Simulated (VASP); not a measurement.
Write the native input for VASP 6.6.1 that does the following.

* Task: single point
* Functional: PBE
* Potentials or basis: VASP PAW PBE potentials, release 64 (Ga_d, O, Y_sv)
* Cutoff: 520 eV
* k mesh: 1 × 1 × 1
* Occupations: fermi-dirac, width 0.01 eV
* Spin: no spin polarisation
* Dipole correction: no
* Further INCAR settings: ALGO = Normal; EDIFF = 1e-06; NBANDS = 148

The structure of YGa11O17 (a cell with a defect) lies in POSCAR:

```
YGa11O17
1.0
    0.0000000000      9.2496621800      0.0000000000
   -1.3977182400      0.0000000000      5.7085775500
    6.2279771500     -1.5416103600      0.0067278600
Ga O Y
11 17 1
Direct
    0.1026458665      0.6628592179      0.6856191532
    0.2060586990      0.3072105663      0.3091114122
    0.3013396429      0.1551293626      0.7944581395
    0.0157918613      0.7882919176      0.1739715746
    0.5439834833      0.3172925391      0.2907216141
    0.6502041019      0.1984910229      0.8202612823
    0.3494611278      0.8081070024      0.1988014515
    0.7833598761      0.6810601556      0.6769292983
    0.8818568223      0.3173318824      0.3093613727
    0.9803601090      0.2009712363      0.8201883276
    0.6878832271      0.8032108344      0.1823258831
    0.1595804831      0.7407196633      0.0120929127
    0.1737588829      0.2409860362      0.9908833044
    0.2474419002      0.4196386631      0.6480736066
    0.0620549240      0.5701615278      0.3528168319
    0.0406706043      0.1003940413      0.3185009410
    0.4876362195      0.8217271089      1.0407579881
    0.4986128218      0.3081813058      0.9613928388
    0.6277018723      0.4051011189      0.6279630013
    0.3911178468      0.5594721129      0.3310200611
    0.3779581576      0.1207651219      0.3513652284
    0.6191013084      0.8923574518      0.6770776747
    0.8209786522      0.7332750416      0.0011236234
    0.8436210143      0.2623844172      0.9899443009
    0.9373578242      0.4244519469      0.6427222085
    0.7293686554      0.5804075314      0.3504229609
    0.7089601875      0.1213496635      0.2795889574
    0.9505001618      0.8869776626      0.6784070904
    0.4567566606      0.6335673293      0.7040526172
```

One way to write it, as run:

INCAR

```
SYSTEM = YGa11O17
  PREC = Accurate
  ENCUT = 520
  EDIFF = 1E-6
  ISMEAR = -1
  SIGMA = 0.01
  LREAL = .False.
  LASPH = .True.
  NELM = 120
  ALGO = Normal
  ISIF = 2
  LWAVE = .False.
  LCHARG = .True.
  GGA = PE
  LELF = .True.
  LVHAR = .True.
  NBANDS = 148
  GGA_COMPAT = .False.
```

KPOINTS

```
Automatic mesh
0
Gamma
  1 1 1
  0 0 0
```

Potentials or basis: VASP PAW PBE potentials, release 64 (Ga_d, O, Y_sv).

Launch:

```bash
$ cat potpaw_PBE.64/Ga_d/POTCAR potpaw_PBE.64/O/POTCAR potpaw_PBE.64/Y_sv/POTCAR > POTCAR
$ mpirun -np 1 vasp_gam > vasp.out
```

It gave:

* Pressure: 7.6 GPa
* Largest force: 0.532 eV/Å

Caveat: the k points lie up to 1.10 Å⁻¹ apart, too coarse for converged energies, forces and pressures.

It took 110 s on 1 thread of Intel(R) Xeon(R) Processor (Emerald Rapids), with other jobs on the host, peak memory 0.39 GiB.
